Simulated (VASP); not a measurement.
# CaRu3 (Pm-3m) in VASP: single point with PBE

Aim: the single point of CaRu3 with PBE.

Everything below comes from runs of VASP 6.6.1. Logs are shortened: lines on timing, memory, paths and dates and some standing lists are left out, and cuts for length are marked.

### 1 The cell of the first run

Symmetry: Pm-3m, No. 221, cubic system. Conventional cell: a = 4.092 Å, b = 4.092 Å, c = 4.092 Å, α = 90.00°, β = 90.00°, γ = 90.00°. Ru (site symmetry 4/mmm) has 8 Ru at 2.89 Å and 4 Ca at 2.89 Å within 3.8 Å. Within 3.8 Å of Ca (site symmetry m-3m) lie 12 Ru at 2.89 Å.

### 2 Single point, PBE

Contents of INCAR:

```
SYSTEM = CaRu3
PREC     = Accurate       ! precision mode
ENCUT    = 500            ! plane-wave cutoff, eV
EDIFF    = 1E-6           ! SCF threshold, eV
ISMEAR   = 0              ! smearing method
SIGMA    = 0.0399         ! smearing width, eV
LREAL    = .False.        ! projectors in reciprocal space
LASPH    = .True.         ! aspherical terms in the spheres
NELM     = 120            ! most SCF steps
ALGO     = Normal         ! electronic algorithm
ISIF     = 2              ! what is computed and relaxed
LWAVE    = .False.        ! write WAVECAR
LCHARG   = .False.        ! write CHGCAR
GGA      = PE             ! functional
NBANDS   = 34             ! bands
GGA_COMPAT= .False.
```

Contents of KPOINTS:

```
regular mesh
0
Gamma
  8 8 8
  0 0 0
```

Contents of POSCAR:

```
CaRu3
1.0
    4.0916940000      0.0000000000      0.0000000000
    0.0000000000      4.0916940000      0.0000000000
    0.0000000000      0.0000000000      4.0916940000
Ru Ca
3 1
Direct
    0.0000000000      0.5000000000      0.5000000000
    0.5000000000      0.0000000000      0.5000000000
    0.5000000000      0.5000000000      0.0000000000
    0.0000000000      0.0000000000      0.0000000000
```

Potentials or basis: VASP PAW PBE potentials, release 64 (Ru_pv, Ca_sv).

Launch:

```console
$ cat potpaw_PBE.64/Ru_pv/POTCAR potpaw_PBE.64/Ca_sv/POTCAR > POTCAR
$ mpirun -np 1 vasp_std > vasp.out
```

OUTCAR:

```text
SYSTEM = CaRu3
   PREC = Accurate
   ENCUT = 500
   EDIFF = 1E-6
   ISMEAR = 0
   LREAL = .False.
   LASPH = .True.
   NELM = 120
   ISIF = 2
   GGA = PE

 ion  position               nearest neighbor table
   1  0.000  0.500  0.500-   2 2.89   3 2.89   4 2.89   3 2.89   4 2.89   2 2.89   4 2.89   4 2.89
                             2 2.89   3 2.89   3 2.89   2 2.89
   2  0.500  0.000  0.500-   1 2.89   3 2.89   4 2.89   3 2.89   4 2.89   1 2.89   3 2.89   3 2.89
                             1 2.89   4 2.89   4 2.89   1 2.89
   3  0.500  0.500  0.000-   1 2.89   2 2.89   4 2.89   1 2.89   2 2.89   2 2.89   4 2.89   2 2.89
                             1 2.89   4 2.89   1 2.89   4 2.89
   4  0.000  0.000  0.000-   1 2.89   2 2.89   3 2.89   1 2.89   2 2.89   1 2.89   3 2.89   1 2.89
                             2 2.89   3 2.89   2 2.89   3 2.89

  LATTYP: Found a simple cubic cell.
 ALAT       =     4.0916940000

  Lattice vectors:

 A1 = (   4.0916940000,   0.0000000000,   0.0000000000)
 A2 = (   0.0000000000,   4.0916940000,   0.0000000000)
 A3 = (   0.0000000000,   0.0000000000,   4.0916940000)

Analysis of symmetry for initial positions (statically):
=====================================================================
 Subroutine PRICEL returns:
 Original cell was already a primitive cell.

 Routine SETGRP: Setting up the symmetry group for a
 simple cubic supercell.

 Subroutine GETGRP returns: Found 48 space group operations
 (whereof 48 operations were pure point group operations)
 out of a pool of 48 trial point group operations.

The static configuration has the point symmetry O_h .

Analysis of symmetry for dynamics (positions and initial velocities):
=====================================================================
 Subroutine PRICEL returns:
 Original cell was already a primitive cell.

 Routine SETGRP: Setting up the symmetry group for a
 simple cubic supercell.

 Subroutine GETGRP returns: Found 48 space group operations
 (whereof 48 operations were pure point group operations)
 out of a pool of 48 trial point group operations.

The dynamic configuration has the point symmetry O_h .

 Subroutine INISYM returns: Found 48 space group operations
 (whereof 48 operations are pure point group operations),
 and found     1 'primitive' translations

----------------------------------------------------------------------------------------

                                     Primitive cell

  volume of cell :      68.5030

  direct lattice vectors                    reciprocal lattice vectors
     4.091694000  0.000000000  0.000000000     0.244397553  0.000000000  0.000000000
     0.000000000  4.091694000  0.000000000     0.000000000  0.244397553  0.000000000
     0.000000000  0.000000000  4.091694000     0.000000000  0.000000000  0.244397553

  length of vectors
     4.091694000  4.091694000  4.091694000     0.244397553  0.244397553  0.244397553

  position of ions in fractional coordinates (direct lattice)
     0.000000000  0.500000000  0.500000000
     0.500000000  0.000000000  0.500000000
     0.500000000  0.500000000  0.000000000
     0.000000000  0.000000000  0.000000000

  ion indices of the primitive-cell ions
   primitive index   ion index
                 1           1
                 2           2
                 3           3
                 4           4

----------------------------------------------------------------------------------------

 KPOINTS: regular mesh

Automatic generation of k-mesh.
 Grid dimensions read from file:
 generate k-points for:    8    8    8

 Generating k-lattice:

  Cartesian coordinates                     Fractional coordinates (reciprocal lattice)
     0.030549694  0.000000000  0.000000000     0.125000000  0.000000000  0.000000000
     0.000000000  0.030549694  0.000000000     0.000000000  0.125000000  0.000000000
     0.000000000  0.000000000  0.030549694     0.000000000  0.000000000  0.125000000

  Length of vectors
     0.030549694  0.030549694  0.030549694

  Shift w.r.t. Gamma in fractional coordinates (k-lattice)
     0.000000000  0.000000000  0.000000000

 Subroutine IBZKPT returns following result:
 ===========================================

 Found     35 irreducible k-points:

 Following reciprocal coordinates:
            Coordinates               Weight
  0.000000  0.000000  0.000000      1.000000
  0.125000  0.000000  0.000000      6.000000
  0.250000  0.000000  0.000000      6.000000
  0.375000  0.000000  0.000000      6.000000
  0.500000  0.000000  0.000000      3.000000
  0.125000  0.125000  0.000000     12.000000
[... 16 lines left out ...]
  0.375000  0.375000  0.125000     24.000000
  0.500000  0.375000  0.125000     24.000000
 [... further k-points ...]
   k-points           NKPTS =     35   k-points in BZ     NKDIM =     35   number of bands    NBANDS=     34
   number of dos      NEDOS =    301   number of ions     NIONS =      4
   total plane-waves  NPLWV =  27000
   dimension x,y,z NGX =    30 NGY =   30 NGZ =   30
   dimension x,y,z NGXF=    60 NGYF=   60 NGZF=   60
   ions per type =               3   1
   NGX,Y,Z   is equivalent  to a cutoff of  12.19, 12.19, 12.19 a.u.
   NGXF,Y,Z  is equivalent  to a cutoff of  24.38, 24.38, 24.38 a.u.
 SYSTEM =  CaRu3
   PREC   = accura    normal or accurate (medium, high low for compatibility)
   ISTART =      0    job   : 0-new  1-cont  2-samecut
   ICHARG =      2    charge: 1-file 2-atom 10-const
   ISPIN  =      1    spin polarized calculation?
   LNONCOLLINEAR =      F non collinear calculations
   LSORBIT =      F    spin-orbit coupling
   LASPH  =      T    aspherical Exc in radial PAW
   ENCUT  =  500.0 eV  36.75 Ry    6.06 a.u.   7.46  7.46  7.46*2*pi/ulx,y,z
   NELM   =    120;   NELMIN=  2; NELMDL= -5     # of ELM steps
   EDIFF  = 0.1E-05   stopping-criterion for ELM
   LREAL  =      F    real-space projection
   EDIFFG = 0.1E-04   stopping-criterion for IOM
   NSW    =      0    number of steps for IOM
   IBRION =     -1    ionic relax: 0-MD 1-quasi-New 2-CG
   NFREE  =      0    steps in history (QN), initial steepest desc. (CG)
   ISIF   =      2    stress and relaxation
   ISYM   =      2    0-nonsym 1-usesym 2-fastsym
   POTIM  = 0.5000    time-step for ionic-motion
   TEBEG  =    0.0;   TEEND  =   0.0 temperature during run
   PSTRESS=    0.0 pullay stress
   NELECT =      52.0000    total number of electrons
   NUPDOWN=      -1.0000    fix difference up-down
   EMIN   =  10.00;   EMAX   =-10.00  energy-range for DOS
   EFERMI =   0.00;   METHOD = LEGACY
   ISMEAR =     0;   SIGMA  =   0.04  broadening in eV -4-tet -1-fermi 0-gaus
   EFERMI_NEDOS =   21; number of points for ismear=-14 and -15
   IALGO  =     38    algorithm
   IMIX   =      4    mixing-type and parameters
     AMIX     =   0.40;   BMIX     =  1.00
     AMIX_MAG =   1.60;   BMIX_MAG =  1.00
  volume/ion in A,a.u.               =      17.13       115.57
  Fermi-wavevector in a.u.,A,eV,Ry     =   1.493388  2.822095 30.343838  2.230209
  Thomas-Fermi vector in A             =   2.605795
   LORBIT       =      0    0 simple, 1 ext, 2 COOP (PROOUT), +10 PAW based schemes
   GGA     = PE    functional components
   LHFCALC =     F    Hartree Fock is set to
   AEXX    =    0.0000 exact exchange contribution
   IVDW    =     0    specifies the selected vdW correction
   LEPSILON=     F    determine dielectric tensor
   LRPA    =     F    only Hartree local field effects (RPA)
 non-spin polarized calculation
 Gauss-broadening in eV      SIGMA  =   0.04
  energy-cutoff  :      500.00
  volume of cell :       68.50
 maximum number of plane-waves:      1763
 NGX is ok and might be reduce to    30

 number of electron      52.0000022 magnetization

 Free energy of the ion-electron system (eV)
  ---------------------------------------------------
  ext. energy  EPLUGINS =         0.00000000
  ---------------------------------------------------
  free energy    TOTEN  =       -26.79910416 eV

  energy without entropy =      -26.79129702  energy(sigma->0) =      -26.79520059

 E-fermi :   8.0043     XC(G=0): -12.2773

 val. band max:        8.0014564505   @ k =   0.5000   0.5000   0.2500
 cond. band min:       8.0048822337   @ k =   0.3750   0.2500   0.0000
 fundamental gap:      0.0034257832
 Fermi energy:         8.0042638737

 k-point     1 :       0.0000    0.0000    0.0000
  band No.  band energies     occupation
      1     -34.2668      2.00000
      2     -34.2668      2.00000
      3     -34.2668      2.00000
      4     -33.9791      2.00000
      5     -33.9791      2.00000
      6     -33.9791      2.00000
[... 26 lines left out ...]
     33      13.9091      0.00000
     34      13.9091      0.00000

 k-point     2 :       0.1250    0.0000    0.0000
  band No.  band energies     occupation
      1     -34.2603      2.00000
      2     -34.2603      2.00000
      3     -34.2562      2.00000
      4     -33.9813      2.00000
      5     -33.9813      2.00000
      6     -33.9797      2.00000
[... 26 lines left out ...]
     33      13.7969      0.00000
     34      14.1594      0.00000

 k-point     3 :       0.2500    0.0000    0.0000
  band No.  band energies     occupation
      1     -34.2436      2.00000
      2     -34.2436      2.00000
      3     -34.2261      2.00000
      4     -33.9886      2.00000
      5     -33.9886      2.00000
      6     -33.9813      2.00000
[... 26 lines left out ...]
     33      13.5214      0.00000
     34      14.2317      0.00000

 k-point     4 :       0.3750    0.0000    0.0000
  band No.  band energies     occupation
      1     -34.2246      2.00000
      2     -34.2246      2.00000
      3     -34.1836      2.00000
      4     -34.0165      2.00000
      5     -34.0002      2.00000
      6     -34.0002      2.00000
[... 26 lines left out ...]
     33      13.2480      0.00000
     34      14.0681      0.00000

 k-point     5 :       0.5000    0.0000    0.0000
  band No.  band energies     occupation
      1     -34.2157      2.00000
      2     -34.2157      2.00000
      3     -34.1556      2.00000
      4     -34.0477      2.00000
      5     -34.0066      2.00000
      6     -34.0066      2.00000
[... 621 lines left out ...]
 k-point    22 :       0.5000    0.2500    0.1250
  band No.  band energies     occupation
      1     -34.2989      2.00000
      2     -34.1534      2.00000
      3     -34.1208      2.00000
      4     -34.0902      2.00000
      5     -34.0641      2.00000
      6     -33.9962      2.00000
[... 26 lines left out ...]
     33      12.7342      0.00000
     34      13.6811      0.00000

 k-point    23 :       0.3750    0.3750    0.1250
  band No.  band energies     occupation
      1     -34.3158      2.00000
      2     -34.1467      2.00000
      3     -34.1329      2.00000
      4     -34.0818      2.00000
      5     -34.0474      2.00000
      6     -34.0211      2.00000
[... 26 lines left out ...]
     33      13.0137      0.00000
     34      13.2878      0.00000

 k-point    24 :       0.5000    0.3750    0.1250
  band No.  band energies     occupation
      1     -34.3207      2.00000
      2     -34.1509      2.00000
      3     -34.1307      2.00000
      4     -34.0651      2.00000
      5     -34.0644      2.00000
      6     -34.0146      2.00000
[... 26 lines left out ...]
     33      13.0013      0.00000
     34      13.2471      0.00000

 [... further k-points ...]

------------------------ aborting loop because EDIFF is reached ----------------------------------------

  FORCE on cell =-STRESS in cart. coord.  units (eV):
  Direction    XX          YY          ZZ          XY          YZ          ZX
  --------------------------------------------------------------------------------------
  -------------------------------------------------------------------------------------
  Total       -3.1148901     -3.1148901     -3.1148901      0.0000000     -0.0000000     -0.0000000
  in kB      -72.8524000    -72.8524000    -72.8524000      0.0000000     -0.0000000     -0.0000000
  external PRESSURE =     -72.8524000 kB  Pullay stress =       0.0000000 kB

 VOLUME and BASIS-vectors are now :
 -----------------------------------------------------------------------------
  energy-cutoff  :      500.00
  volume of cell :       68.50
      direct lattice vectors                 reciprocal lattice vectors
     4.091694000  0.000000000  0.000000000     0.244397553  0.000000000  0.000000000
     0.000000000  4.091694000  0.000000000     0.000000000  0.244397553  0.000000000
     0.000000000  0.000000000  4.091694000     0.000000000  0.000000000  0.244397553

 POSITION                                       TOTAL-FORCE (eV/Angst)
 -----------------------------------------------------------------------------------
      0.00000      2.04585      2.04585         0.000000      0.000000      0.000000
      2.04585      0.00000      2.04585         0.000000      0.000000      0.000000
      2.04585      2.04585      0.00000         0.000000      0.000000      0.000000
      0.00000      0.00000      0.00000         0.000000      0.000000      0.000000
 -----------------------------------------------------------------------------------
    total drift:                                0.000000      0.000000     -0.000000

  FREE ENERGIE OF THE ION-ELECTRON SYSTEM (eV)
  ---------------------------------------------------
  free  energy   TOTEN  =       -26.7991041643 eV

  energy  without entropy=      -26.7912970209  energy(sigma->0) =      -26.79520059
```

It took 58 s on 1 thread of Intel Xeon 8481C, shared host; peak memory 0.21 GiB.

What came out:

| Quantity | Value |
| --- | --- |
| Free energy | -26.7991 eV |
| Pressure | -7.3 GPa |
| Band gap on the k mesh | zero (bands 26 and 27 overlap by 2.08 eV) |

Caveat: the cell stands under tension.
